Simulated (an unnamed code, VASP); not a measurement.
**One calculation of Os, two programs**

```
CELL_PARAMETERS angstrom
2.73060 0.00000 0.00000
-1.36530 2.36477 0.00000
0.00000 0.00000 4.42357
ATOMIC_POSITIONS crystal
Os 0.21333 0.60667 0.16000
Os 0.78667 0.39333 0.84000
```

Change from the starting cell: shortest bond scaled by 0.64, PAW files.

Alike in both runs: task single point; functional LDA; k mesh 13 × 13 × 7; occupations fermi-dirac, width 0.05 eV; no spin polarisation.

```csv
,VASP,unnamed code
version,VASP 6.6.1,unnamed code
potentials or method,"VASP PAW LDA potentials, release 64 (Os_sv_GW)","PAW with the unnamed code's default frozen-core files, scalar-relativistic"
plane-wave cutoff (eV),560,420
valence electrons in the cell,32,32
```

```csv
,VASP,unnamed code,unnamed code less VASP
pressure (GPa),231.0,213.8,-17.20
"traceless stress, the component that is largest in VASP (GPa)",181.88,164.42,-17.460
rms of the force components (eV/Å),31.144,28.390,-2.7544
```

LDA's correlation is that of Perdew and Zunger in VASP and of Perdew and Wang (1992) in the unnamed code. Atom by atom the forces differ by 2.758 eV/Å (rms over components). Both programs put the cell under a high pressure, so it lies far from rest at this level.

Spin-orbit coupling is off throughout. Noted on VASP's run: the cell as given lies far from equilibrium.

Run times:

|  | VASP | unnamed code |
| --- | --- | --- |
| wall time | not given | 12 s |
| run on | 1 core | 1 thread |
| processor | Intel Xeon Platinum 8488C (Sapphire Rapids) | Arm Neoverse V1 |
| launch command | `mpirun -np 1 vasp_std > vasp.out` | `dft run input.yaml --threads 1 --pin off --max-ram 2048MiB --backend cpu --events-out ev --progress --plain --runs-dir out` |

Each time is that of a single run on a shared host, so it is rough. A time includes anything else that the run computed. The unnamed code was a development build. These times show the scale of the cost.
